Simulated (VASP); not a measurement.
# ZnReH (P4/mmm) in VASP: single point with PBE

Aim: the single point of ZnReH with PBE.

Program: VASP 6.6.1. These are calculated values, not measurements. Logs are shortened: lines on timing, memory, paths and dates and some standing lists are left out, and cuts for length are marked.

## Step 1: The cell of the first run

It takes space group P4/mmm (No. 123, tetragonal). Conventional cell: a = 2.721 Å, b = 2.721 Å, c = 5.149 Å, α = 90.00°, β = 90.00°, γ = 90.00°. Zn (site symmetry 4/mmm) has 2 Re at 2.57 Å and 4 Zn at 2.72 Å and 8 H at 3.21 Å within 3.4 Å. Within 2.6 Å of Re (site symmetry 4/mmm) lie 4 H at 1.92 Å and 2 Zn at 2.57 Å. Within 2.6 Å of H (site symmetry 4/mmm) lie 4 Re at 1.92 Å.

The cell was generated, and may not be a known phase.

## Step 2: Single point, PBE, collinear spin

INCAR

```
SYSTEM = ZnReH
ALGO     = Normal         ! electronic algorithm
EDIFF    = 1E-7           ! SCF threshold, eV
ENCUT    = 520            ! plane-wave cutoff, eV
GGA      = PE             ! functional
ISIF     = 2              ! what is computed and relaxed
ISMEAR   = 0              ! smearing method
ISPIN    = 2              ! spin polarisation
LASPH    = .True.         ! aspherical terms in the spheres
LCHARG   = .False.        ! write CHGCAR
LMAXMIX  = 4              ! l up to which the mixer works
LORBIT   = 11             ! projections on sites
LREAL    = .False.        ! projectors in reciprocal space
LWAVE    = .False.        ! write WAVECAR
MAGMOM   = 0 0.54 0       ! initial moments
NBANDS   = 21             ! bands
NELM     = 150            ! most SCF steps
PREC     = Accurate       ! precision mode
SIGMA    = 0.1            ! smearing width, eV
```

KPOINTS

```
k-points
0
Gamma
  16 16 10
  0 0 0
```

POSCAR

```
ZnReH
1.0
    2.7206257494      0.0000000000      0.0000000000
    0.0000000000      2.7206257494      0.0000000000
    0.0000000000      0.0000000000      5.1490866629
Zn Re H
1 1 1
Direct
    0.0000000000      0.0000000000      0.5000000000
    0.0000000000      0.0000000000      0.0000000000
    0.5000000000      0.5000000000      0.0000000000
```

Potentials or basis: VASP PAW PBE potentials, release 64 (Zn, Re, H).

The run is started by

```bash
> cat potpaw_PBE.64/Zn/POTCAR potpaw_PBE.64/Re/POTCAR potpaw_PBE.64/H/POTCAR > POTCAR
> mpirun -np 1 vasp_std > vasp.out
```

OUTCAR:

```text
SYSTEM = ZnReH
   EDIFF = 1E-7
   ENCUT = 520
   GGA = PE
   ISIF = 2
   ISMEAR = 0
   ISPIN = 2
   LASPH = .True.
   LORBIT = 11
   LREAL = .False.
   NELM = 150
   PREC = Accurate

 ion  position               nearest neighbor table
   1  0.000  0.000  0.500-   2 2.57   2 2.57
   2  0.000  0.000  0.000-   3 1.92   3 1.92   3 1.92   3 1.92   1 2.57   1 2.57
   3  0.500  0.500  0.000-   2 1.92   2 1.92   2 1.92   2 1.92

  LATTYP: Found a simple tetragonal cell.
 ALAT       =     2.7206257494
 C/A-ratio  =     1.8926111627

  Lattice vectors:

 A1 = (   2.7206257494,   0.0000000000,   0.0000000000)
 A2 = (   0.0000000000,   2.7206257494,   0.0000000000)
 A3 = (   0.0000000000,   0.0000000000,   5.1490866629)

Analysis of symmetry for initial positions (statically):
=====================================================================
 Subroutine PRICEL returns:
 Original cell was already a primitive cell.

 Routine SETGRP: Setting up the symmetry group for a
 simple tetragonal supercell.

 Subroutine GETGRP returns: Found 16 space group operations
 (whereof 16 operations were pure point group operations)
 out of a pool of 16 trial point group operations.

The static configuration has the point symmetry D_4h.

Analysis of symmetry for dynamics (positions and initial velocities):
=====================================================================
 Subroutine PRICEL returns:
 Original cell was already a primitive cell.

 Routine SETGRP: Setting up the symmetry group for a
 simple tetragonal supercell.

 Subroutine GETGRP returns: Found 16 space group operations
 (whereof 16 operations were pure point group operations)
 out of a pool of 16 trial point group operations.

The dynamic configuration has the point symmetry D_4h.

Analysis of structural, dynamic, and magnetic symmetry:
=====================================================================
 Subroutine PRICEL returns:
 Original cell was already a primitive cell.

 Routine SETGRP: Setting up the symmetry group for a
 simple tetragonal supercell.

 Subroutine GETGRP returns: Found 16 space group operations
 (whereof 16 operations were pure point group operations)
 out of a pool of 16 trial point group operations.

The overall configuration has the point symmetry D_4h.

 Subroutine INISYM returns: Found 16 space group operations
 (whereof 16 operations are pure point group operations),
 and found     1 'primitive' translations

----------------------------------------------------------------------------------------

                                     Primitive cell

  volume of cell :      38.1125

  direct lattice vectors                    reciprocal lattice vectors
     2.720625749  0.000000000  0.000000000     0.367562499  0.000000000  0.000000000
     0.000000000  2.720625749  0.000000000     0.000000000  0.367562499  0.000000000
     0.000000000  0.000000000  5.149086663     0.000000000  0.000000000  0.194209200

  length of vectors
     2.720625749  2.720625749  5.149086663     0.367562499  0.367562499  0.194209200

  position of ions in fractional coordinates (direct lattice)
     0.000000000  0.000000000  0.500000000
     0.000000000  0.000000000  0.000000000
     0.500000000  0.500000000  0.000000000

  ion indices of the primitive-cell ions
   primitive index   ion index
                 1           1
                 2           2
                 3           3

----------------------------------------------------------------------------------------

 KPOINTS: k-points

Automatic generation of k-mesh.
 Grid dimensions read from file:
 generate k-points for:   16   16   10

 Generating k-lattice:

  Cartesian coordinates                     Fractional coordinates (reciprocal lattice)
     0.022972656  0.000000000  0.000000000     0.062500000  0.000000000  0.000000000
     0.000000000  0.022972656  0.000000000     0.000000000  0.062500000  0.000000000
     0.000000000  0.000000000  0.019420920     0.000000000  0.000000000  0.100000000

  Length of vectors
     0.022972656  0.022972656  0.019420920

  Shift w.r.t. Gamma in fractional coordinates (k-lattice)
     0.000000000  0.000000000  0.000000000

 Subroutine IBZKPT returns following result:
 ===========================================

 Found    270 irreducible k-points:

 Following reciprocal coordinates:
            Coordinates               Weight
  0.000000  0.000000  0.000000      1.000000
  0.062500  0.000000  0.000000      4.000000
  0.125000  0.000000  0.000000      4.000000
  0.187500  0.000000  0.000000      4.000000
  0.250000  0.000000  0.000000      4.000000
  0.312500  0.000000  0.000000      4.000000
[... 16 lines left out ...]
  0.437500  0.125000  0.000000      8.000000
  0.500000  0.125000  0.000000      4.000000
 [... further k-points ...]
   k-points           NKPTS =    270   k-points in BZ     NKDIM =    270   number of bands    NBANDS=     21
   number of dos      NEDOS =    301   number of ions     NIONS =      3
   total plane-waves  NPLWV =  16000
   dimension x,y,z NGX =    20 NGY =   20 NGZ =   40
   dimension x,y,z NGXF=    40 NGYF=   40 NGZF=   80
   ions per type =               1   1   1
   NGX,Y,Z   is equivalent  to a cutoff of  12.22, 12.22, 12.91 a.u.
   NGXF,Y,Z  is equivalent  to a cutoff of  24.44, 24.44, 25.83 a.u.
 SYSTEM =  ZnReH
   PREC   = accura    normal or accurate (medium, high low for compatibility)
   ISTART =      0    job   : 0-new  1-cont  2-samecut
   ICHARG =      2    charge: 1-file 2-atom 10-const
   ISPIN  =      2    spin polarized calculation?
   LNONCOLLINEAR =      F non collinear calculations
   LSORBIT =      F    spin-orbit coupling
   LASPH  =      T    aspherical Exc in radial PAW
   ENCUT  =  520.0 eV  38.22 Ry    6.18 a.u.   5.06  5.06  9.57*2*pi/ulx,y,z
   NELM   =    150;   NELMIN=  2; NELMDL= -5     # of ELM steps
   EDIFF  = 0.1E-06   stopping-criterion for ELM
   LREAL  =      F    real-space projection
   EDIFFG = 0.1E-05   stopping-criterion for IOM
   NSW    =      0    number of steps for IOM
   IBRION =     -1    ionic relax: 0-MD 1-quasi-New 2-CG
   NFREE  =      0    steps in history (QN), initial steepest desc. (CG)
   ISIF   =      2    stress and relaxation
   ISYM   =      2    0-nonsym 1-usesym 2-fastsym
   POTIM  = 0.5000    time-step for ionic-motion
   TEBEG  =    0.0;   TEEND  =   0.0 temperature during run
   PSTRESS=    0.0 pullay stress
   NELECT =      20.0000    total number of electrons
   NUPDOWN=      -1.0000    fix difference up-down
   EMIN   =  10.00;   EMAX   =-10.00  energy-range for DOS
   EFERMI =   0.00;   METHOD = LEGACY
   ISMEAR =     0;   SIGMA  =   0.10  broadening in eV -4-tet -1-fermi 0-gaus
   EFERMI_NEDOS =   21; number of points for ismear=-14 and -15
   IALGO  =     38    algorithm
   IMIX   =      4    mixing-type and parameters
     AMIX     =   0.40;   BMIX     =  1.00
     AMIX_MAG =   1.60;   BMIX_MAG =  1.00
  volume/ion in A,a.u.               =      12.70        85.73
  Fermi-wavevector in a.u.,A,eV,Ry     =   1.320471  2.495329 23.723715  1.743644
  Thomas-Fermi vector in A             =   2.450295
   LORBIT       =     11    0 simple, 1 ext, 2 COOP (PROOUT), +10 PAW based schemes
   GGA     = PE    functional components
   LHFCALC =     F    Hartree Fock is set to
   AEXX    =    0.0000 exact exchange contribution
   IVDW    =     0    specifies the selected vdW correction
   LEPSILON=     F    determine dielectric tensor
   LRPA    =     F    only Hartree local field effects (RPA)
 spin polarized calculation
 Gauss-broadening in eV      SIGMA  =   0.10
  energy-cutoff  :      520.00
  volume of cell :       38.11
 maximum number of plane-waves:      1048
   NGX = 11   NGY = 11   NGZ = 19

 number of electron      19.9999989 magnetization       0.0013754

 Free energy of the ion-electron system (eV)
  ---------------------------------------------------
  ext. energy  EPLUGINS =         0.00000000
  ---------------------------------------------------
  free energy    TOTEN  =       -14.98714054 eV

  energy without entropy =      -14.97715651  energy(sigma->0) =      -14.98214853

 E-fermi :   3.9846     XC(G=0): -11.5519

 val. band max:        3.9819341195   @ k =   0.5000   0.2500   0.1000
 cond. band min:       3.9851742922   @ k =   0.3125   0.0000   0.2000
 fundamental gap:      0.0032401727
 Fermi energy:         3.9846002633

 spin component 1

 k-point     1 :       0.0000    0.0000    0.0000
  band No.  band energies     occupation
      1      -6.7515      1.00000
      2      -3.7492      1.00000
      3      -3.6990      1.00000
      4      -3.1648      1.00000
      5      -2.9761      1.00000
      6      -2.9761      1.00000
[... 13 lines left out ...]
     20      20.5350      0.00000
     21      20.5350      0.00000

 k-point     2 :       0.0625    0.0000    0.0000
  band No.  band energies     occupation
      1      -6.6370      1.00000
      2      -3.7357      1.00000
      3      -3.6829      1.00000
      4      -3.0871      1.00000
      5      -3.0021      1.00000
      6      -2.9745      1.00000
[... 13 lines left out ...]
     20      20.8083      0.00000
     21      20.9113      0.00000
[... 487 lines left out ...]
      5      -3.0073      1.00000
      6      -2.4414      1.00000
[... 13 lines left out ...]
     20      21.0753      0.00000
     21      22.8337      0.00000

 k-point    24 :       0.5000    0.1250    0.0000
  band No.  band energies     occupation
      1      -3.5769      1.00000
      2      -3.5304      1.00000
      3      -3.3695      1.00000
      4      -3.2182      1.00000
      5      -3.0051      1.00000
      6      -2.1744      1.00000
[... 13 lines left out ...]
     20      21.9188      0.00000
     21      21.9237      0.00000

 [... further k-points ...]

 spin component 2

 k-point     1 :       0.0000    0.0000    0.0000
  band No.  band energies     occupation
      1      -6.7510      1.00000
      2      -3.7492      1.00000
      3      -3.6990      1.00000
      4      -3.1646      1.00000
      5      -2.9761      1.00000
      6      -2.9761      1.00000
[... 13 lines left out ...]
     20      20.5357      0.00000
     21      20.5357      0.00000

 k-point     2 :       0.0625    0.0000    0.0000
  band No.  band energies     occupation
      1      -6.6366      1.00000
      2      -3.7357      1.00000
      3      -3.6829      1.00000
      4      -3.0870      1.00000
      5      -3.0021      1.00000
      6      -2.9745      1.00000
[... 13 lines left out ...]
     20      20.8090      0.00000
     21      20.9117      0.00000
[... 487 lines left out ...]
      5      -3.0073      1.00000
      6      -2.4409      1.00000
[... 13 lines left out ...]
     20      21.0756      0.00000
     21      22.8341      0.00000

 k-point    24 :       0.5000    0.1250    0.0000
  band No.  band energies     occupation
      1      -3.5769      1.00000
      2      -3.5304      1.00000
      3      -3.3695      1.00000
      4      -3.2182      1.00000
      5      -3.0051      1.00000
      6      -2.1739      1.00000
[... 13 lines left out ...]
     20      21.9192      0.00000
     21      21.9240      0.00000

 [... further k-points ...]

------------------------ aborting loop because EDIFF is reached ----------------------------------------

  FORCE on cell =-STRESS in cart. coord.  units (eV):
  Direction    XX          YY          ZZ          XY          YZ          ZX
  --------------------------------------------------------------------------------------
  -------------------------------------------------------------------------------------
  Total        0.0772460      0.0772460      0.0184433      0.0000000      0.0000000      0.0000000
  in kB        3.2472718      3.2472718      0.7753196      0.0000000      0.0000000      0.0000000
  external PRESSURE =       2.4232878 kB  Pullay stress =       0.0000000 kB

 VOLUME and BASIS-vectors are now :
 -----------------------------------------------------------------------------
  energy-cutoff  :      520.00
  volume of cell :       38.11
      direct lattice vectors                 reciprocal lattice vectors
     2.720625749  0.000000000  0.000000000     0.367562499  0.000000000  0.000000000
     0.000000000  2.720625749  0.000000000     0.000000000  0.367562499  0.000000000
     0.000000000  0.000000000  5.149086663     0.000000000  0.000000000  0.194209200

 POSITION                                       TOTAL-FORCE (eV/Angst)
 -----------------------------------------------------------------------------------
      0.00000      0.00000      2.57454         0.000000      0.000000      0.000000
      0.00000      0.00000      0.00000         0.000000      0.000000      0.000000
      1.36031      1.36031      0.00000         0.000000      0.000000      0.000000
 -----------------------------------------------------------------------------------
    total drift:                               -0.000000      0.000000     -0.000000

  FREE ENERGIE OF THE ION-ELECTRON SYSTEM (eV)
  ---------------------------------------------------
  free  energy   TOTEN  =       -14.9871405413 eV

  energy  without entropy=      -14.9771565101  energy(sigma->0) =      -14.98214853

 total charge

# of ion       s       p       d       tot
------------------------------------------
    1        0.673   0.369   9.733  10.774
    2        0.590   0.492   4.886   5.968
    3        0.535   0.040   0.000   0.575
--------------------------------------------------
tot          1.798   0.900  14.619  17.317

 magnetization (x)

# of ion       s       p       d       tot
------------------------------------------
    1       -0.000  -0.000   0.000  -0.000
    2        0.000   0.000   0.001   0.001
    3       -0.000   0.000   0.000  -0.000
--------------------------------------------------
tot          0.000   0.000   0.001   0.001
```

Run time: 11 min. Hardware: 1 thread of Intel Xeon 8259CL, shared host; peak memory 0.44 GiB.

What came out:

* Free energy: -14.9871 eV
* Pressure: 0.2 GPa
* Band gap on the k mesh: zero (filled and empty bands overlap)
* Net moment: 0.00 μB per cell
* Valence electrons inside the program's atomic spheres: Zn 10.77; Re 5.97; H 0.57

Stress tensor (GPa, compression positive):
```
0.32 0.00 0.00
0.00 0.32 0.00
0.00 0.00 0.08
```

Caveat: spin-orbit coupling is left out, which moves the levels of the heavy elements.
